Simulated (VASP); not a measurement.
Write the native input for VASP 6.6.1 that does the following.

```
Task                   : single point
Functional             : LDA
Potentials or basis    : VASP PAW LDA potentials, release 64 (Cd, Se)
Cutoff                 : 500 eV
k mesh                 : 10 × 10 × 10
Occupations            : gaussian, width 0.02 eV
Spin                   : no spin polarisation
Dipole correction      : no
Further INCAR settings : ALGO = Normal; EDIFF = 1e-06; NBANDS = 16
```

The structure of CdSe lies in POSCAR:

```
CdSe
1.0
    0.0000000000      3.0038731391      3.0038731391
    3.0038731391      0.0000000000      3.0038731391
    3.0038731391      3.0038731391      0.0000000000
Cd Se
1 1
Direct
    0.0000000000      0.0000000000      0.0000000000
    0.2500000000      0.2500000000      0.2500000000
```

One way to write it, as run:

INCAR

```
ALGO = Normal
EDIFF = 1E-6
ENCUT = 500
GGA = CA
GGA_COMPAT = F
ISIF = 2
ISMEAR = 0
LASPH = T
LCHARG = F
LREAL = F
LWAVE = F
NBANDS = 16
NELM = 120
PREC = Accurate
SIGMA = 0.02
```

KPOINTS

```
k-points
0
Gamma
  10 10 10
```

Potentials or basis: VASP PAW LDA potentials, release 64 (Cd, Se).

Command:

```console
$ cat potpaw_LDA.64/Cd/POTCAR potpaw_LDA.64/Se/POTCAR > POTCAR
$ mpirun -np 1 vasp_std > vasp.out
```

It gave:

```json
{
  "Pressure": "0.5 GPa",
  "Band gap on the k mesh": "0.44 eV"
}
```

Caveat: semilocal functionals underestimate gaps, and a narrow one can read as zero.

Run time: 18 s on 1 thread of Intel Xeon 8481C, on a shared host, peak memory 0.18 GiB.
